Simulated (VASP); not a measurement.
PbSe2:

```
Pb Se
1.0
     0.00000    3.53633    3.53633
     3.53633    0.00000    3.53633
     3.53633    3.53633    0.00000
Pb Se
1 2
Direct
  0.00000 0.00000 0.00000
  0.25000 0.25000 0.25000
  0.75000 0.75000 0.75000
```

Base run:

| Property | Result |
| --- | --- |
| Program | VASP 6.6.1 |
| Functional | PBE |
| Potentials or basis | VASP PAW PBE potentials, release 64 (Pb_d, Se) |
| Cutoff | 500 eV |
| k mesh | 6 × 6 × 6 |
| Occupations | fermi-dirac, width 0.02 eV |
| Spin | no spin polarisation |

Its results: band gap on the k mesh zero (bands 13 and 14 overlap by 1.42 eV); pressure 0.9 GPa.

**Question.** The run is repeated on the same cell with these changes: k mesh from 6 × 6 × 6 to 4 × 4 × 4. What comes out?

**Answer.** Band gap on the k mesh zero (bands 13 and 14 overlap by 1.47 eV); pressure 1.3 GPa.

Caveats: some runs use coarse meshes; the structure was generated, so it needn't be the stable form of PbSe2; spin-orbit coupling is left out, which moves the levels of the heavy elements.

Of two timed runs behind this (PBE single point; inputs of 3 atoms), the shorter took 14 s of wall time and the longer 18 s, on one MPI rank of Intel Xeon 8481C. Launch command: `mpirun -np 1 vasp_std > vasp.out`. The hosts were shared, so the times are rough.
